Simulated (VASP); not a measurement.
A run of VASP 6.6.1:

The input INCAR:

```
PREC     = Accurate       # precision mode
ENCUT    = 500            # plane-wave cutoff, eV
EDIFF    = 1E-6           # SCF threshold, eV
ISMEAR   = 0              # smearing method
SIGMA    = 0.1            # smearing width, eV
LREAL    = False          # projectors in reciprocal space
LASPH    = True           # aspherical terms in the spheres
NELM     = 120            # most SCF steps
ALGO     = Normal         # electronic algorithm
ISIF     = 2              # what is computed and relaxed
LWAVE    = False          # write WAVECAR
LCHARG   = False          # write CHGCAR
GGA      = PE             # functional
NBANDS   = 16             # bands
GGA_COMPAT= False
```

Contents of KPOINTS:

```
regular mesh
0
Gamma
  6 6 4
```

POSCAR

```
K2H
1.0
    4.3012605061      0.0000000000      0.0000000000
   -2.1506302530      3.7250008666      0.0000000000
    0.0000000000      0.0000000000      4.6442181544
K H
2 1
Direct
    0.3333333333      0.6666666667      0.5000000000
    0.6666666667      0.3333333333      0.5000000000
    0.0000000000      0.0000000000      0.0000000000
```

Potentials or basis: VASP PAW PBE potentials, release 64 (K_sv, H).

Launch:

```bash
$ cat potpaw_PBE.64/K_sv/POTCAR potpaw_PBE.64/H/POTCAR > POTCAR
$ mpirun -np 1 vasp_std > vasp.out
```

Hardware: 1 thread of Intel Xeon 8481C, on a shared host.

How long does it take, and how much memory?

Wall time 18 s on 1 thread of Intel Xeon 8481C, with other jobs on the host, peak memory 0.19 GiB. Counts: scf iterations 13, k points 21.
